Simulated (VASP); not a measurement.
Set up this calculation in VASP 6.6.1, as the native input.

| Quantity | Value |
| --- | --- |
| Task | single point |
| Functional | r2SCAN |
| Potentials or basis | VASP PAW PBE potentials, release 64 (Ti_sv, O) |
| Cutoff | 660 eV |
| k mesh | 18 × 18 × 10 |
| Occupations | gaussian, width 0.15 eV |
| Spin | no spin polarisation |
| Hubbard terms | Ti d U = 4.0 eV |
| Dipole correction | no |
| Further INCAR settings | ALGO = Normal; EDIFF = 1e-06; NBANDS = 22 |

Ti2O:

```
Ti O
1.0
     2.96881    0.00000    0.00000
    -1.48441    2.57107    0.00000
     0.00000    0.00000    4.49764
Ti O
2 1
Cartesian
  1.4844 0.8570 1.2178
  0.0000 1.7140 3.2799
  0.0000 0.0000 0.0000
```

This cell differs from its parent crystal: strain +0.000 along x and y, -0.080 along z.

These files were run (other wordings do the same):

POSCAR

```
Ti2O
1.0
    2.9688146624      0.0000000000      0.0000000000
   -1.4844073312      2.5710689168      0.0000000000
    0.0000000000      0.0000000000      4.4976411981
Ti O
2 1
Direct
    0.6666666667      0.3333333333      0.2707615662
    0.3333333333      0.6666666667      0.7292384338
    0.0000000000      0.0000000000      0.0000000000
```

INCAR.step1

```
SYSTEM = Ti2O
PREC     = Accurate       ! precision mode
ENCUT    = 660            ! plane-wave cutoff, eV
ISMEAR   = 0              ! smearing method
SIGMA    = 0.15           ! smearing width, eV
LREAL    = .FALSE.        ! projectors in reciprocal space
LASPH    = .TRUE.         ! aspherical terms in the spheres
NELM     = 200            ! most SCF steps
LMAXMIX  = 4              ! l up to which the mixer works
LDAU     = .TRUE.         ! DFT+U
LDAUTYPE = 2            
LDAUL    = 2 -1           ! shell
LDAUU    = 4 0            ! U, eV
LDAUJ    = 0 0          
NBANDS   = 22             ! bands
GGA      = PE             ! functional
ALGO     = Normal         ! electronic algorithm
EDIFF    = 1E-5           ! SCF threshold, eV
LWAVE    = .TRUE.         ! write WAVECAR
LCHARG   = .FALSE.        ! write CHGCAR
GGA_COMPAT= .FALSE.
```

INCAR.step2

```
SYSTEM = Ti2O
PREC     = Accurate       ! precision mode
ENCUT    = 660            ! plane-wave cutoff, eV
EDIFF    = 1E-6           ! SCF threshold, eV
ISMEAR   = 0              ! smearing method
SIGMA    = 0.15           ! smearing width, eV
LREAL    = .FALSE.        ! projectors in reciprocal space
LASPH    = .TRUE.         ! aspherical terms in the spheres
NELM     = 200            ! most SCF steps
ALGO     = Normal         ! electronic algorithm
ISIF     = 2              ! what is computed and relaxed
LWAVE    = .FALSE.        ! write WAVECAR
LCHARG   = .FALSE.        ! write CHGCAR
LMAXMIX  = 4              ! l up to which the mixer works
LDAU     = .TRUE.         ! DFT+U
LDAUTYPE = 2            
LDAUL    = 2 -1           ! shell
LDAUU    = 4 0            ! U, eV
LDAUJ    = 0 0          
LDAUPRINT= 1            
METAGGA  = R2SCAN         ! meta-GGA
LMIXTAU  = .TRUE.       
NBANDS   = 22             ! bands
ISTART   = 1            
GGA_COMPAT= .FALSE.
```

KPOINTS

```
regular mesh
0
G
  18 18 10
  0 0 0
```

Potentials or basis: VASP PAW PBE potentials, release 64 (Ti_sv, O).

Launch:

```sh
$ cat potpaw_PBE.64/Ti_sv/POTCAR potpaw_PBE.64/O/POTCAR > POTCAR
$ cp INCAR.step1 INCAR
$ mpirun -np 1 vasp_std > vasp.out
$ cp INCAR.step2 INCAR
$ mpirun -np 1 vasp_std > vasp.out
```

It gave:

* Pressure: 25.8 GPa
* Largest force: 0.526 eV/Å
* Band gap on the k mesh: zero (bands 15 and 16 overlap by 1.05 eV)

Caveat: the cell differs from its parent crystal (strain +0.000 along x and y, -0.080 along z); the stress differs along the axes, from 17 to 44 GPa; the PAW data sets were made with another functional, which shifts forces and pressure a little; U without spin polarisation on a metal has little footing.

Run time: 43 min on 1 thread of Oxide Virtual Turin-like Processor (shared host), peak memory 0.39 GiB.
